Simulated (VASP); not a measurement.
# Si (a cell with a defect) in VASP: notebook, part 2 of 2

VASP 6.6.1. The steps go on from the part before.

## 3. Single point, PBE

The input, INCAR:

```
PREC     = Accurate       # precision mode
ENCUT    = 400            # plane-wave cutoff, eV
EDIFF    = 1E-6           # SCF threshold, eV
ISMEAR   = -1             # smearing method
SIGMA    = 0.05           # smearing width, eV
LREAL    = False          # projectors in reciprocal space
LASPH    = True           # aspherical terms in the spheres
NELM     = 120            # most SCF steps
ALGO     = Normal         # electronic algorithm
ISIF     = 2              # what is computed and relaxed
LWAVE    = False          # write WAVECAR
LCHARG   = False          # write CHGCAR
GGA      = PE             # functional
NBANDS   = 48             # bands
GGA_COMPAT= False
```

The input, KPOINTS:

```
regular mesh
0
Gamma
  2 2 2
```

The input, POSCAR:

```
Si
1.0
    0.0000000000      5.4300000000      5.4300000000
    5.4300000000      0.0000000000      5.4300000000
    5.4300000000      5.4300000000      0.0000000000
Si
17
Direct
   -0.1482136280      0.0193554328     -0.0242357274
   -0.0342265193      0.1284438306      0.1305801105
   -0.0910589319     -0.0312799263      0.4905248619
    0.0069337017      0.1135451197      0.6172283610
   -0.1681031308      0.4894843462      0.0139594843
   -0.0938029466      0.6175782689      0.1736372007
   -0.1246500921      0.4835267035      0.5320534070
    0.0205709024      0.5950460405      0.6401104972
    0.3659852670     -0.0380110497     -0.0160036832
    0.4742817680      0.0889779006      0.1305616943
    0.3763996317     -0.0583517495      0.4996777164
    0.5346224678      0.0787108656      0.5909760589
    0.3148895028      0.4479465930      0.0415745856
    0.4546132597      0.5652762431      0.1590515654
    0.3970810313      0.4345211786      0.5328637201
    0.5117587477      0.5793462247      0.6490699816
    0.2179558011      0.8334069982      0.9061878453
```

Potentials or basis: VASP PAW PBE potentials, release 64 (Si).

Launch:

```sh
> cat potpaw_PBE.64/Si/POTCAR > POTCAR
> mpirun -np 1 vasp_std > vasp.out
```

It took 3.3 min on 1 thread of Intel Xeon 8481C, shared host; peak memory 0.34 GiB.

It converged, with:

- Free energy: -86.6175 eV
- Pressure: 4.5 GPa
- Largest force: 2.204 eV/Å
- Band gap on the k mesh: zero (bands 34 and 35 overlap by 0.29 eV)

Forces on the atoms (eV/Å):
```
Si   0.929  0.541 -1.925
Si  -1.231  0.578  0.336
Si   0.350 -0.323 -0.596
Si  -0.427 -0.729  0.449
Si   0.098 -0.668 -0.076
Si  -0.013  0.331  1.464
Si  -0.773 -0.278 -0.140
Si   0.357  0.407  0.053
Si   0.765  0.648  0.844
Si  -0.909  0.062 -0.217
Si   0.644  0.235  1.059
Si  -0.040  0.648 -1.056
Si   0.417 -1.023  0.418
Si   0.395  0.443  0.832
Si   0.266 -0.887  0.579
Si   0.085  0.200 -1.385
Si  -0.912 -0.184 -0.640
```

Stress tensor (GPa, compression positive):
```
 4.56  0.17  1.62
 0.17  4.86 -0.56
 1.62 -0.56  4.01
```

Levels at points of the mesh, in eV from the Fermi level:
| k point | band 31 | band 32 | band 33 | band 34 | band 35 | band 36 | band 37 | band 38 |
| --- | --- | --- | --- | --- | --- | --- | --- | --- |
| (0.00, 0.00, 0.00) | -0.87 | -0.78 | -0.56 | -0.33 | -0.22 | -0.05 | 0.03 | 0.19 |
| (0.50, 0.00, 0.00) | -1.42 | -1.23 | -0.94 | -0.50 | 0.28 | 0.40 | 0.86 | 0.95 |
| (0.00, 0.50, 0.00) | -1.36 | -1.12 | -1.03 | -0.37 | 0.54 | 0.68 | 0.79 | 0.88 |
| (0.00, 0.00, 0.50) | -1.40 | -1.15 | -1.03 | -0.28 | 0.39 | 0.68 | 0.73 | 0.88 |
| (0.50, 0.50, 0.50) | -1.44 | -1.37 | -1.16 | -0.51 | 0.30 | 0.43 | 0.93 | 1.09 |
| (0.50, 0.50, 0.00) | -1.95 | -1.64 | -0.81 | 0.02 | 0.75 | 0.90 | 1.03 | 1.13 |
| (0.00, 0.50, 0.50) | -1.92 | -1.57 | -0.80 | 0.05 | 0.69 | 0.85 | 1.05 | 1.13 |
| (0.50, 0.00, 0.50) | -1.73 | -1.58 | -0.78 | 0.07 | 0.65 | 0.80 | 1.00 | 1.12 |

Caveat: the k points lie up to 0.50 Å⁻¹ apart.

## 4. Single point, PBE

The input, INCAR:

```
PREC = Accurate
ENCUT = 400
EDIFF = 1E-6
ISMEAR = -1
SIGMA = 0.05
LREAL = False
LASPH = True
NELM = 120
ALGO = Normal
ISIF = 2
LWAVE = False
LCHARG = False
GGA = PE
NBANDS = 48
GGA_COMPAT = False
```

KPOINTS is that of step 3.

The input, POSCAR:

```
Si
1.0
    0.0000000000      5.4300000000      5.4300000000
    5.4300000000      0.0000000000      5.4300000000
    5.4300000000      5.4300000000      0.0000000000
Si
17
Direct
   -0.0290607735     -0.0318416206     -0.0196685083
    0.0990976059      0.0558011050      0.1445672192
   -0.0867034991     -0.0538121547      0.5105709024
    0.0433333333      0.0788029466      0.6170718232
   -0.0651104972      0.4391436464      0.0059023941
    0.0849723757      0.5697605893      0.0969060773
   -0.0842265193      0.4542449355      0.4733609576
   -0.0174125230      0.5743554328      0.6420165746
    0.4459668508     -0.0288950276     -0.0338121547
    0.5977900552      0.0600000000      0.0950276243
    0.4214732965     -0.0317679558      0.4830939227
    0.5428913444      0.1316022099      0.5864088398
    0.4667127072      0.4266390424      0.0453130755
    0.5674585635      0.5955985267      0.1476243094
    0.3548526703      0.4787753223      0.5138397790
    0.5563627993      0.5260681400      0.6461786372
    0.3607182320      0.7692817680      0.8455616943
```

Launch:

```sh
> cat potpaw_PBE.64/Si/POTCAR > POTCAR
> mpirun -np 1 vasp_std > vasp.out
```

Wall time 2.1 min (1 thread of Intel Xeon (Emerald Rapids), shared host); peak memory 0.34 GiB.

It converged, with:

| Property | Result |
| --- | --- |
| Free energy | -86.3836 eV |
| Pressure | 4.0 GPa |
| Largest force | 2.290 eV/Å |
| Band gap on the k mesh | zero (bands 34 and 35 overlap by 0.31 eV) |

Forces on the atoms (eV/Å):
```
Si  -0.143  0.548 -0.883
Si   0.987 -1.869 -0.881
Si   0.120 -0.312  0.104
Si  -0.023  0.003  0.649
Si  -0.188  0.706 -0.305
Si   0.784  0.146  0.316
Si  -0.932 -0.232 -0.304
Si   0.547  0.528  0.902
Si  -1.108  0.641  0.742
Si   0.733  0.532 -0.145
Si  -0.539 -0.027  0.544
Si  -1.082  0.619 -1.174
Si  -0.707  0.145 -1.240
Si   0.517  0.004 -0.431
Si   0.283  0.386  1.650
Si   0.167 -1.182 -0.503
Si   0.584 -0.637  0.958
```

Stress tensor (GPa, compression positive):
```
 5.06 -0.39 -0.56
-0.39  3.38  0.06
-0.56  0.06  3.52
```

Levels at points of the mesh, in eV from the Fermi level:
| k point | band 30 | band 31 | band 32 | band 33 | band 34 | band 35 | band 36 | band 37 | band 38 | band 39 |
| --- | --- | --- | --- | --- | --- | --- | --- | --- | --- | --- |
| (0.00, 0.00, 0.00) | -1.25 | -0.94 | -0.90 | -0.75 | -0.41 | -0.16 | -0.07 | 0.07 | 0.35 | 0.43 |
| (0.50, 0.00, 0.00) | -1.42 | -1.33 | -1.19 | -1.08 | -0.21 | 0.18 | 0.56 | 0.90 | 0.99 | 1.21 |
| (0.00, 0.50, 0.00) | -1.54 | -1.45 | -1.23 | -0.91 | -0.47 | 0.31 | 0.57 | 0.75 | 0.81 | 0.97 |
| (0.00, 0.00, 0.50) | -1.40 | -1.37 | -1.19 | -1.05 | -0.10 | 0.30 | 0.53 | 0.74 | 0.79 | 1.05 |
| (0.50, 0.50, 0.50) | -1.55 | -1.48 | -1.28 | -0.66 | -0.21 | 0.30 | 0.53 | 0.61 | 1.09 | 1.14 |
| (0.50, 0.50, 0.00) | -2.03 | -1.92 | -1.49 | -0.74 | -0.04 | 0.63 | 1.02 | 1.12 | 1.28 | 1.63 |
| (0.00, 0.50, 0.50) | -1.87 | -1.76 | -1.67 | -0.71 | 0.15 | 0.70 | 0.95 | 1.22 | 1.36 | 1.60 |
| (0.50, 0.00, 0.50) | -2.03 | -1.85 | -1.38 | -0.71 | 0.02 | 0.58 | 0.95 | 1.16 | 1.35 | 1.67 |

Caveat: the k points lie up to 0.50 Å⁻¹ apart.

## 5. Single point, PBE

The input, INCAR:

```
SYSTEM = Si
  PREC = Accurate
  ENCUT = 400
  EDIFF = 1E-6
  ISMEAR = -1
  SIGMA = 0.05
  LREAL = .FALSE.
  LASPH = .TRUE.
  NELM = 120
  ALGO = Normal
  ISIF = 2
  LWAVE = .FALSE.
  LCHARG = .FALSE.
  GGA = PE
  NBANDS = 48
  GGA_COMPAT = .FALSE.
```

The input, KPOINTS:

```
Automatic mesh
0
G
  2 2 2
  0 0 0
```

The input, POSCAR:

```
Si
1.0
    0.0000000000      5.4300000000      5.4300000000
    5.4300000000      0.0000000000      5.4300000000
    5.4300000000      5.4300000000      0.0000000000
Si
17
Direct
    0.0188581952     -0.0213627993      0.0273664825
    0.1840239411      0.0483701657      0.1682965009
    0.0277992634     -0.0950184162      0.5544843462
    0.0845856354      0.1449355433      0.6557458564
    0.0280294659      0.4275138122      0.0794475138
    0.1656537753      0.6256353591      0.0930202578
    0.0397513812      0.4987016575      0.4855524862
    0.1279005525      0.5352670350      0.6984898711
    0.5460957643     -0.0110497238     -0.0037016575
    0.6299079190      0.0912154696      0.1858379374
    0.3801012891     -0.1085911602      0.4695672192
    0.6486556169      0.0921546961      0.6298158379
    0.5174585635      0.4488213628      0.0347697974
    0.6440423573      0.6102117864      0.1276151013
    0.5167587477      0.4663904236      0.5258931860
    0.6706445672      0.5827992634      0.6347329650
    0.4245580110      0.9238950276      0.7284254144
```

Potentials or basis: VASP PAW PBE potentials, release 64 (Si).

Launch:

```sh
> cat potpaw_PBE.64/Si/POTCAR > POTCAR
> mpirun -np 1 vasp_std > vasp.out
```

OUTCAR:

```text
SYSTEM = Si
   PREC = Accurate
   ENCUT = 400
   EDIFF = 1E-6
   ISMEAR = -1
   LREAL = .FALSE.
   LASPH = .TRUE.
   NELM = 120
   ISIF = 2
   GGA = PE

 ion  position               nearest neighbor table
   1  0.019  0.979  0.027-   6 2.24   4 2.36   2 2.39  10 2.45  17 2.77
   2  0.184  0.048  0.168-   9 2.31   1 2.39   5 2.39   3 2.44  11 2.82
   3  0.028  0.905  0.554-   8 2.32  11 2.40  12 2.42   2 2.44   4 2.60
   4  0.085  0.145  0.656-   7 2.27   1 2.36  17 2.47  11 2.47   3 2.60
   5  0.028  0.428  0.079-   6 2.31   2 2.39   8 2.41  14 2.47
   6  0.166  0.626  0.093-   1 2.24  13 2.25   5 2.31   7 2.46  17 3.10
   7  0.040  0.499  0.486-   8 2.23   4 2.27  16 2.33   6 2.46
   8  0.128  0.535  0.698-   7 2.23   3 2.32   5 2.41  15 2.47
   9  0.546  0.989  0.996-   2 2.31  12 2.31  14 2.38  10 2.39  17 2.96  11 3.00
  10  0.630  0.091  0.186-  13 2.25   9 2.39   1 2.45  11 2.49
  11  0.380  0.891  0.470-  17 2.32   3 2.40   4 2.47  10 2.49  16 2.60  15 2.75   2 2.82   9 3.00

  12  0.649  0.092  0.630-  17 2.27   9 2.31  15 2.35   3 2.42
  13  0.517  0.449  0.035-   6 2.25  10 2.25  14 2.40  16 2.51  17 3.14
  14  0.644  0.610  0.128-   9 2.38  13 2.40   5 2.47  15 2.50
  15  0.517  0.466  0.526-  12 2.35  16 2.38   8 2.47  14 2.50  11 2.75
  16  0.671  0.583  0.635-   7 2.33  15 2.38  13 2.51  17 2.55  11 2.60
  17  0.425  0.924  0.728-  12 2.27  11 2.32   4 2.47  16 2.55   1 2.77   9 2.96   6 3.10  13 3.14

  LATTYP: Found a face centered cubic cell.
 ALAT       =    10.8600000000

  Lattice vectors:

 A1 = (   0.0000000000,   5.4300000000,   5.4300000000)
 A2 = (   5.4300000000,   0.0000000000,   5.4300000000)
 A3 = (   5.4300000000,   5.4300000000,   0.0000000000)

Analysis of symmetry for initial positions (statically):
=====================================================================
 Subroutine PRICEL returns:
 Original cell was already a primitive cell.

[... 156 lines left out ...]
  Fermi-wavevector in a.u.,A,eV,Ry     =   0.976715  1.845724 12.979587  0.953973
  Thomas-Fermi vector in A             =   2.107356
   LORBIT       =      0    0 simple, 1 ext, 2 COOP (PROOUT), +10 PAW based schemes
   GGA     = PE    functional components
   LHFCALC =     F    Hartree Fock is set to
   AEXX    =    0.0000 exact exchange contribution
   IVDW    =     0    specifies the selected vdW correction
   LEPSILON=     F    determine dielectric tensor
   LRPA    =     F    only Hartree local field effects (RPA)
 non-spin polarized calculation
  energy-cutoff  :      400.00
  volume of cell :      320.21
 maximum number of plane-waves:      5817
   NGX = 25   NGY = 25   NGZ = 25

 number of electron      68.0000000 magnetization

 Free energy of the ion-electron system (eV)
  ---------------------------------------------------
  ext. energy  EPLUGINS =         0.00000000
  ---------------------------------------------------
  free energy    TOTEN  =       -86.14449677 eV

  energy without entropy =      -86.11704949  energy(sigma->0) =      -86.13077313

 E-fermi :   6.5683     XC(G=0):  -9.7473

 val. band max:        6.4686377302   @ k =   0.5000   0.0000   0.5000
 cond. band min:       6.6259098348   @ k =   0.5000   0.5000   0.0000
 fundamental gap:      0.1572721046
 Fermi energy:         6.5682540586

 k-point     1 :       0.0000    0.0000    0.0000
  band No.  band energies     occupation
      1      -6.1216      2.00000
      2      -3.7433      2.00000
      3      -3.6046      2.00000
      4      -3.4692      2.00000
      5      -3.3207      2.00000
      6      -2.6549      2.00000
[... 381 lines left out ...]
     45      10.1812      0.00000
     46      10.4443      0.00000
 [bands above 46 left out]

------------------------ aborting loop because EDIFF is reached ----------------------------------------

  FORCE on cell =-STRESS in cart. coord.  units (eV):
  Direction    XX          YY          ZZ          XY          YZ          ZX
  --------------------------------------------------------------------------------------
  -------------------------------------------------------------------------------------
  Total        5.2578590      7.0690992      4.1651878     -0.9867670      1.0444204      3.3241991
  in kB       26.3081333     35.3708237     20.8408624     -4.9373705      5.2258442     16.6329058
  external PRESSURE =      27.5066065 kB  Pullay stress =       0.0000000 kB

 VOLUME and BASIS-vectors are now :
 -----------------------------------------------------------------------------
  energy-cutoff  :      400.00
  volume of cell :      320.21
      direct lattice vectors                 reciprocal lattice vectors
     0.000000000  5.430000000  5.430000000    -0.092081031  0.092081031  0.092081031
     5.430000000  0.000000000  5.430000000     0.092081031 -0.092081031  0.092081031
     5.430000000  5.430000000  0.000000000     0.092081031  0.092081031 -0.092081031

 POSITION                                       TOTAL-FORCE (eV/Angst)
 -----------------------------------------------------------------------------------
      5.46260      0.25100      5.41640         0.899934     -0.561751      0.460580
      1.17650      1.91310      1.26190         0.497804     -0.572692     -0.511121
      7.92490      3.16180      5.06500         0.766281     -0.949313      0.617171
      4.34770      4.02000      1.24630        -0.681780      0.056357     -1.179877
      2.75280      0.58360      2.47360        -0.347580     -1.466159     -0.683373
      3.90230      1.40460      4.29670         0.312079      0.806201     -1.108433
[... 9 lines left out ...]
      6.61120      7.08820      6.80620         0.989278      0.222413     -0.936147
      8.97210      6.26070      7.32210         0.127592      0.765347     -0.433525
 -----------------------------------------------------------------------------------
    total drift:                               -0.000025      0.000178      0.000068

  FREE ENERGIE OF THE ION-ELECTRON SYSTEM (eV)
  ---------------------------------------------------
  free  energy   TOTEN  =       -86.1444967737 eV

  energy  without entropy=      -86.1170494922  energy(sigma->0) =      -86.13077313
```

stdout:

```text
POSCAR found type information on POSCAR Si
 POSCAR found :  1 types and      17 ions
 scaLAPACK will be used
 -----------------------------------------------------------------------------
|                                                                             |
|                                                                             |
|     You have a (more or less) 'large supercell' and for larger cells it     |
|     might be more efficient to use real-space projection operators.         |
|     Therefore, try LREAL= Auto in the INCAR file.                           |
|     Mind: For very accurate calculation, you might also keep the            |
|     reciprocal projection scheme (i.e. LREAL=.FALSE.).                      |
|                                                                             |
 -----------------------------------------------------------------------------

 LDA part: xc-table for (Slater+PW92), standard interpolation
 POSCAR, INCAR and KPOINTS ok, starting setup
 FFT: planning ... GRIDC
 FFT: planning ... GRID_SOFT
 FFT: planning ... GRID
 WAVECAR not read
 entering main loop
```

It took 2 min on 1 thread of Intel Xeon 8481C, shared host; peak memory 0.34 GiB.

What came out:

```yaml
Free_energy: -86.1445 eV
Pressure: 2.8 GPa
Largest_force: 2.035 eV/Å
Band_gap_on_the_k_mesh: zero (bands 34 and 35 overlap by 0.16 eV)
```

Forces in eV/Å, atoms in the order of the input:
```
Si   0.900 -0.562  0.461
Si   0.498 -0.573 -0.511
Si   0.766 -0.949  0.617
Si  -0.682  0.056 -1.180
Si  -0.348 -1.466 -0.683
Si   0.312  0.806 -1.108
Si  -0.576 -1.149 -0.036
Si   0.267  1.535  1.204
Si  -0.102  0.749 -0.235
Si  -0.973  0.594 -0.931
Si  -0.876 -0.015  1.098
Si  -0.334  0.221  0.931
Si  -0.191 -0.236  2.012
Si   0.228  0.990 -0.459
Si  -0.007 -0.989  0.192
Si   0.989  0.222 -0.936
Si   0.128  0.765 -0.434
```

Stress tensor (GPa, compression positive):
```
 2.63 -0.49  1.66
-0.49  3.54  0.52
 1.66  0.52  2.08
```

Caveat: the k points lie up to 0.50 Å⁻¹ apart; the atoms stand as in a frame of molecular dynamics.

## 6. The runs side by side

| cell | gap on the mesh (eV) | pressure (GPa) | largest force (eV/Å) |
| --- | --- | --- | --- |
| as given, atomic positions A | none | 4.5 | 2.98 |
| as given, atomic positions B | none | 4.5 | 2.20 |
| as given, atomic positions C | none | 4.0 | 2.29 |
| as given, atomic positions D | none | 2.8 | 2.03 |

Alike in all rows: task single point; level PBE; potentials or basis VASP PAW PBE potentials, release 64 (Si); no spin polarisation; k mesh 2 × 2 × 2; cutoff (eV) 400; smearing fermi-dirac 0.05 eV.

Caveats: all runs use coarse meshes; the atoms stand as in a frame of molecular dynamics (at least some runs).

Total energies depend on the potentials used, so only differences within one code and one set of settings carry meaning.

The gap in the log of VASP goes by the Fermi energy; the results here count the filled bands.